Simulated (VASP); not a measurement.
# SmPb2 (P4/mmm) in VASP: a series of runs

The runs below take SmPb2 through single point, with PBE.

Program: VASP 6.6.1. These are calculated values, not measurements. Logs are shortened: lines on timing, memory, paths and dates and some standing lists are left out, and cuts for length are marked.

**1. The cell of the first run**

Symmetry: P4/mmm, No. 123, tetragonal system. Conventional cell: a = 6.233 Å, b = 6.233 Å, c = 3.389 Å, α = 90.00°, β = 90.00°, γ = 90.00°. Within 4.1 Å of Sm (site symmetry 4/mmm) lie 4 Pb at 3.12 Å and 2 Sm at 3.39 Å. Pb (site symmetry mmm) has 2 Sm at 3.12 Å and 2 Pb at 3.39 Å within 4.1 Å.

The cell was generated, and may not be a known phase.

**2. Single point, PBE**

The input, INCAR:

```
  ALGO = All
  EDIFF = 1E-6
  ENCUT = 690
  GGA = PE
  GGA_COMPAT = False
  ISEARCH = 1
  ISIF = 2
  ISMEAR = 0
  KPAR = 4
  LASPH = True
  LCHARG = False
  LMAXMIX = 6
  LREAL = False
  LWAVE = False
  NBANDS = 29
  NELM = 300
  PREC = Accurate
  SIGMA = 0.1
```

The input, KPOINTS:

```
k-points
0
Gamma
  4 4 6
```

The input, POSCAR:

```
SmPb2
1.0
    6.2331795920      0.0000000000      0.0000000000
    0.0000000000      6.2331795920      0.0000000000
    0.0000000000      0.0000000000      3.3892602470
Sm Pb
1 2
Direct
    0.0000000000      0.0000000000      0.0000000000
    0.5000000000      0.0000000000      0.0000000000
    0.0000000000      0.5000000000      0.0000000000
```

Potentials or basis: VASP PAW PBE potentials, release 64 (Sm, Pb_d).

Started as:

```sh
cat potpaw_PBE.64/Sm/POTCAR potpaw_PBE.64/Pb_d/POTCAR > POTCAR
mpirun -np 4 vasp_std > vasp.out
```

OUTCAR:

```text
EDIFF = 1E-6
   ENCUT = 690
   GGA = PE
   ISIF = 2
   ISMEAR = 0
   LASPH = True
   LREAL = False
   NELM = 300
   PREC = Accurate

 ion  position               nearest neighbor table
   1  0.000  0.000  0.000-   2 3.12   3 3.12   3 3.12   2 3.12
   2  0.500  0.000  0.000-   1 3.12   1 3.12
   3  0.000  0.500  0.000-   1 3.12   1 3.12

  LATTYP: Found a simple tetragonal cell.
 ALAT       =     6.2331795920
 C/A-ratio  =     0.5437450016

  Lattice vectors:

 A1 = (   6.2331795920,   0.0000000000,   0.0000000000)
 A2 = (   0.0000000000,   6.2331795920,   0.0000000000)
 A3 = (   0.0000000000,   0.0000000000,   3.3892602470)

Analysis of symmetry for initial positions (statically):
=====================================================================
 Subroutine PRICEL returns:
 Original cell was already a primitive cell.

 Routine SETGRP: Setting up the symmetry group for a
 simple tetragonal supercell.

 Subroutine GETGRP returns: Found 16 space group operations
 (whereof 16 operations were pure point group operations)
 out of a pool of 16 trial point group operations.

The static configuration has the point symmetry D_4h.

Analysis of symmetry for dynamics (positions and initial velocities):
=====================================================================
 Subroutine PRICEL returns:
 Original cell was already a primitive cell.

 Routine SETGRP: Setting up the symmetry group for a
 simple tetragonal supercell.

 Subroutine GETGRP returns: Found 16 space group operations
 (whereof 16 operations were pure point group operations)
 out of a pool of 16 trial point group operations.

The dynamic configuration has the point symmetry D_4h.

 Subroutine INISYM returns: Found 16 space group operations
 (whereof 16 operations are pure point group operations),
 and found     1 'primitive' translations

----------------------------------------------------------------------------------------

                                     Primitive cell

  volume of cell :     131.6813

  direct lattice vectors                    reciprocal lattice vectors
     6.233179592  0.000000000  0.000000000     0.160431764  0.000000000  0.000000000
     0.000000000  6.233179592  0.000000000     0.000000000  0.160431764  0.000000000
     0.000000000  0.000000000  3.389260247     0.000000000  0.000000000  0.295049635

  length of vectors
     6.233179592  6.233179592  3.389260247     0.160431764  0.160431764  0.295049635

  position of ions in fractional coordinates (direct lattice)
     0.000000000  0.000000000  0.000000000
     0.500000000  0.000000000  0.000000000
     0.000000000  0.500000000  0.000000000

  ion indices of the primitive-cell ions
   primitive index   ion index
                 1           1
                 2           2
                 3           3

----------------------------------------------------------------------------------------

 KPOINTS: k-points

Automatic generation of k-mesh.
 Grid dimensions read from file:
 generate k-points for:    4    4    6

 Generating k-lattice:

  Cartesian coordinates                     Fractional coordinates (reciprocal lattice)
     0.040107941  0.000000000  0.000000000     0.250000000  0.000000000  0.000000000
     0.000000000  0.040107941  0.000000000     0.000000000  0.250000000  0.000000000
     0.000000000  0.000000000  0.049174939     0.000000000  0.000000000  0.166666667

  Length of vectors
     0.040107941  0.040107941  0.049174939

  Shift w.r.t. Gamma in fractional coordinates (k-lattice)
     0.000000000  0.000000000  0.000000000

 Subroutine IBZKPT returns following result:
 ===========================================

 Found     24 irreducible k-points:

 Following reciprocal coordinates:
            Coordinates               Weight
  0.000000  0.000000  0.000000      1.000000
  0.250000  0.000000  0.000000      4.000000
  0.500000  0.000000  0.000000      2.000000
  0.250000  0.250000  0.000000      4.000000
  0.500000  0.250000  0.000000      4.000000
  0.500000  0.500000  0.000000      1.000000
[... 16 lines left out ...]
  0.500000  0.250000  0.500000      4.000000
  0.500000  0.500000  0.500000      1.000000
   k-points           NKPTS =     24   k-points in BZ     NKDIM =     24   number of bands    NBANDS=     29
   number of dos      NEDOS =    301   number of ions     NIONS =      3
   total plane-waves  NPLWV =  87480
   dimension x,y,z NGX =    54 NGY =   54 NGZ =   30
   dimension x,y,z NGXF=   108 NGYF=  108 NGZF=   60
   ions per type =               1   2
   NGX,Y,Z   is equivalent  to a cutoff of  14.40, 14.40, 14.72 a.u.
   NGXF,Y,Z  is equivalent  to a cutoff of  28.80, 28.80, 29.43 a.u.
 SYSTEM =  unknown system
   PREC   = accura    normal or accurate (medium, high low for compatibility)
   ISTART =      0    job   : 0-new  1-cont  2-samecut
   ICHARG =      2    charge: 1-file 2-atom 10-const
   ISPIN  =      1    spin polarized calculation?
   LNONCOLLINEAR =      F non collinear calculations
   LSORBIT =      F    spin-orbit coupling
   LASPH  =      T    aspherical Exc in radial PAW
   ENCUT  =  690.0 eV  50.71 Ry    7.12 a.u.  13.35 13.35  7.26*2*pi/ulx,y,z
   NELM   =    300;   NELMIN=  2; NELMDL= -5     # of ELM steps
   EDIFF  = 0.1E-05   stopping-criterion for ELM
   LREAL  =      F    real-space projection
   EDIFFG = 0.1E-04   stopping-criterion for IOM
   NSW    =      0    number of steps for IOM
   IBRION =     -1    ionic relax: 0-MD 1-quasi-New 2-CG
   NFREE  =      0    steps in history (QN), initial steepest desc. (CG)
   ISIF   =      2    stress and relaxation
   ISYM   =      2    0-nonsym 1-usesym 2-fastsym
   POTIM  = 0.5000    time-step for ionic-motion
   TEBEG  =    0.0;   TEEND  =   0.0 temperature during run
   PSTRESS=    0.0 pullay stress
   NELECT =      44.0000    total number of electrons
   NUPDOWN=      -1.0000    fix difference up-down
   EMIN   =  10.00;   EMAX   =-10.00  energy-range for DOS
   EFERMI =   0.00;   METHOD = LEGACY
   ISMEAR =     0;   SIGMA  =   0.10  broadening in eV -4-tet -1-fermi 0-gaus
   EFERMI_NEDOS =   21; number of points for ismear=-14 and -15
   IALGO  =     58    algorithm
   IMIX   =      4    mixing-type and parameters
     AMIX     =   0.40;   BMIX     =  1.00
     AMIX_MAG =   1.60;   BMIX_MAG =  1.00
  volume/ion in A,a.u.               =      43.89       296.21
  Fermi-wavevector in a.u.,A,eV,Ry     =   1.136016  2.146758 17.558749  1.290532
  Thomas-Fermi vector in A             =   2.272721
   LORBIT       =      0    0 simple, 1 ext, 2 COOP (PROOUT), +10 PAW based schemes
   GGA     = PE    functional components
   LHFCALC =     F    Hartree Fock is set to
   AEXX    =    0.0000 exact exchange contribution
   IVDW    =     0    specifies the selected vdW correction
   LEPSILON=     F    determine dielectric tensor
   LRPA    =     F    only Hartree local field effects (RPA)
 non-spin polarized calculation
 Gauss-broadening in eV      SIGMA  =   0.10
  energy-cutoff  :      690.00
  volume of cell :      131.68
 maximum number of plane-waves:      5454
 NGX is ok and might be reduce to    54

 number of electron      43.9999999 magnetization

 Free energy of the ion-electron system (eV)
  ---------------------------------------------------
  ext. energy  EPLUGINS =         0.00000000
  ---------------------------------------------------
  free energy    TOTEN  =       -10.47386055 eV

  energy without entropy =      -10.31176246  energy(sigma->0) =      -10.39281151

 E-fermi :   2.7249     XC(G=0):  -8.2841

 val. band max:        2.7264243313   @ k =   0.0000   0.0000   0.3333
 cond. band min:       2.7303874647   @ k =   0.0000   0.0000   0.3333
 fundamental gap:      0.0039631335
 Fermi energy:         2.7248603696

 k-point     1 :       0.0000    0.0000    0.0000
  band No.  band energies     occupation
      1     -36.9082      2.00000
      2     -16.6825      2.00000
      3     -16.6825      2.00000
      4     -16.2731      2.00000
      5     -14.0054      2.00000
      6     -13.9943      2.00000
[... 21 lines left out ...]
     28       4.2064      0.00000
     29       4.2977      0.00000

 k-point     2 :       0.2500    0.0000    0.0000
  band No.  band energies     occupation
      1     -36.9080      2.00000
      2     -16.7271      2.00000
      3     -16.6842      2.00000
      4     -16.2746      2.00000
      5     -14.0023      2.00000
      6     -13.9935      2.00000
[... 21 lines left out ...]
     28       3.3760      0.00000
     29       6.5990      0.00000

 k-point     3 :       0.5000    0.0000    0.0000
  band No.  band energies     occupation
      1     -36.9078      2.00000
      2     -16.7699      2.00000
      3     -16.6859      2.00000
      4     -16.2761      2.00000
      5     -13.9997      2.00000
      6     -13.9939      2.00000
[... 21 lines left out ...]
     28       3.0994      0.00000
     29       6.4657      0.00000

 k-point     4 :       0.2500    0.2500    0.0000
  band No.  band energies     occupation
      1     -36.9078      2.00000
      2     -16.7287      2.00000
      3     -16.7287      2.00000
      4     -16.2761      2.00000
      5     -13.9988      2.00000
      6     -13.9931      2.00000
[... 21 lines left out ...]
     28       3.9084      0.00000
     29       5.5182      0.00000

 k-point     5 :       0.5000    0.2500    0.0000
  band No.  band energies     occupation
      1     -36.9076      2.00000
      2     -16.7715      2.00000
      3     -16.7304      2.00000
      4     -16.2776      2.00000
      5     -13.9959      2.00000
      6     -13.9940      2.00000
[... 21 lines left out ...]
     28       3.8211      0.00000
     29       6.1483      0.00000
[... 510 lines left out ...]
     28       3.6899      0.00000
     29       4.5465      0.00000

 k-point    22 :       0.2500    0.2500    0.5000
  band No.  band energies     occupation
      1     -36.8309      2.00000
      2     -17.1872      2.00000
      3     -16.6147      2.00000
      4     -16.6146      2.00000
      5     -13.9015      2.00000
      6     -13.8960      2.00000
[... 21 lines left out ...]
     28       3.5558      0.00000
     29       3.8234      0.00000

 k-point    23 :       0.5000    0.2500    0.5000
  band No.  band energies     occupation
      1     -36.8307      2.00000
      2     -17.1888      2.00000
      3     -16.6577      2.00000
      4     -16.6163      2.00000
      5     -13.9026      2.00000
      6     -13.8948      2.00000
[... 21 lines left out ...]
     28       3.4890      0.00000
     29       3.9905      0.00000

 k-point    24 :       0.5000    0.5000    0.5000
  band No.  band energies     occupation
      1     -36.8306      2.00000
      2     -17.1904      2.00000
      3     -16.6593      2.00000
      4     -16.6593      2.00000
      5     -13.9042      2.00000
      6     -13.8932      2.00000
[... 21 lines left out ...]
     28       2.8600      0.07008
     29       5.1020      0.00000

------------------------ aborting loop because EDIFF is reached ----------------------------------------

  FORCE on cell =-STRESS in cart. coord.  units (eV):
  Direction    XX          YY          ZZ          XY          YZ          ZX
  --------------------------------------------------------------------------------------
  -------------------------------------------------------------------------------------
  Total       -0.0527285     -0.0527285     -1.5129803      0.0000000      0.0000000     -0.0000000
  in kB       -0.6415515     -0.6415515    -18.4085531      0.0000000      0.0000000     -0.0000000
  external PRESSURE =      -6.5638854 kB  Pullay stress =       0.0000000 kB

 VOLUME and BASIS-vectors are now :
 -----------------------------------------------------------------------------
  energy-cutoff  :      690.00
  volume of cell :      131.68
      direct lattice vectors                 reciprocal lattice vectors
     6.233179592  0.000000000  0.000000000     0.160431764  0.000000000  0.000000000
     0.000000000  6.233179592  0.000000000     0.000000000  0.160431764  0.000000000
     0.000000000  0.000000000  3.389260247     0.000000000  0.000000000  0.295049635

 POSITION                                       TOTAL-FORCE (eV/Angst)
 -----------------------------------------------------------------------------------
      0.00000      0.00000      0.00000         0.000000      0.000000      0.000000
      3.11659      0.00000      0.00000         0.000000      0.000000      0.000000
      0.00000      3.11659      0.00000         0.000000      0.000000      0.000000
 -----------------------------------------------------------------------------------
    total drift:                                0.000000      0.000000      0.000000

  FREE ENERGIE OF THE ION-ELECTRON SYSTEM (eV)
  ---------------------------------------------------
  free  energy   TOTEN  =       -10.4738605467 eV

  energy  without entropy=      -10.3117416620  energy(sigma->0) =      -10.39280110
```

It took 4.6 min on 4 MPI ranks of Intel Xeon Platinum 8259CL at 2.50GHz (Skylake/Cascade Lake), shared host; peak memory 0.49 GiB.

What came out:

```
Free energy            : -10.4739 eV
Pressure               : -0.7 GPa
Band gap on the k mesh : zero (bands 22 and 23 overlap by 0.16 eV)
```

Levels at points of the mesh, in eV from the Fermi level:
```tsv
k point	band 17	band 18	band 19	band 20	band 21	band 22	band 23	band 24	band 25	band 26
(0.00, 0.00, 0.00)	-1.11	-1.11	-0.44	-0.20	-0.20	-0.09	-0.09	0.07	0.18	0.37
(0.50, 0.00, 0.00)	-2.19	-0.76	-0.59	-0.48	-0.16	-0.15	-0.06	0.07	0.16	0.18
(0.50, 0.50, 0.00)	-3.02	-2.09	-1.09	-0.16	-0.16	0.07	0.07	0.07	0.07	0.19
(0.00, 0.00, 0.50)	-2.21	-1.25	-0.11	-0.11	-0.02	0.03	0.03	0.18	0.28	0.50
(0.50, 0.00, 0.50)	-2.24	-1.76	-0.45	-0.11	-0.02	0.01	0.07	0.09	0.11	0.20
(0.50, 0.50, 0.50)	-2.20	-2.20	-1.01	-0.21	-0.02	0.07	0.07	0.09	0.09	0.10
```

Caveat: spin-orbit coupling is left out, which moves the levels of the heavy elements; semilocal functionals describe open f shells poorly, which spoils levels, moments and volumes. Spin polarisation is off, so any magnetic state and its effect on volume and gap are missing.

**3. Single point, PBE**

This run uses another cell than the first one, of 43.64 Å³/atom.

The input, INCAR:

```
SYSTEM = SmPb2
PREC = Accurate ; ENCUT = 690
EDIFF = 1E-6 ; ISMEAR = 0
SIGMA = 0.1 ; LREAL = .False.
LASPH = .True. ; NELM = 300
ALGO = All ; ISIF = 2
LWAVE = .False. ; LCHARG = .False.
GGA = PE ; NBANDS = 29
GGA_COMPAT = .False. ; LMAXMIX = 6
ISEARCH = 1 ; KPAR = 4
```

The input, KPOINTS:

```
Automatic mesh
0
Gamma
  8 8 14
  0 0 0
```

The input, POSCAR:

```
SmPb2
1.0
    6.2654423040      0.0000000000      0.0000000000
    0.0000000000      6.2654423040      0.0000000000
    0.0000000000      0.0000000000      3.3354174503
Sm Pb
1 2
Direct
    0.0000000000      0.0000000000      0.0000000000
    0.5000000000      0.0000000000      0.0000000000
    0.0000000000      0.5000000000      0.0000000000
```

Potentials or basis: VASP PAW PBE potentials, release 64 (Sm, Pb_d).

Started as:

```sh
cat potpaw_PBE.64/Sm/POTCAR potpaw_PBE.64/Pb_d/POTCAR > POTCAR
mpirun -np 4 vasp_std > vasp.out
```

Wall time 23 min (4 MPI ranks of AMD EPYC 7R43 (Zen 3), shared host); peak memory 1.4 GiB.

It converged, with:

* Free energy: -10.4885 eV
* Pressure: -0.7 GPa
* Band gap on the k mesh: zero (bands 22 and 23 overlap by 0.17 eV)

Stress tensor (GPa, compression positive):
```
 0.01  0.00  0.00
 0.00  0.01  0.00
 0.00  0.00 -2.09
```

Levels at points of the mesh, in eV from the Fermi level:
| k point | band 20 | band 21 | band 22 | band 23 | band 24 | band 25 |
| --- | --- | --- | --- | --- | --- | --- |
| (0.00, 0.00, 0.00) | -0.22 | -0.22 | -0.10 | -0.10 | 0.05 | 0.21 |
| (0.50, 0.00, 0.00) | -0.58 | -0.17 | -0.17 | -0.12 | 0.05 | 0.13 |
| (0.50, 0.50, 0.00) | -0.18 | -0.18 | 0.01 | 0.05 | 0.06 | 0.06 |
| (0.00, 0.00, 0.50) | -0.12 | -0.05 | 0.04 | 0.04 | 0.15 | 0.27 |
| (0.50, 0.00, 0.50) | -0.12 | -0.05 | 0.00 | 0.08 | 0.10 | 0.10 |
| (0.50, 0.50, 0.50) | -0.15 | -0.06 | 0.05 | 0.05 | 0.10 | 0.10 |

Caveat: spin-orbit coupling is left out, which moves the levels of the heavy elements; semilocal functionals describe open f shells poorly, which spoils levels, moments and volumes. Spin polarisation is off, so any magnetic state and its effect on volume and gap are missing.
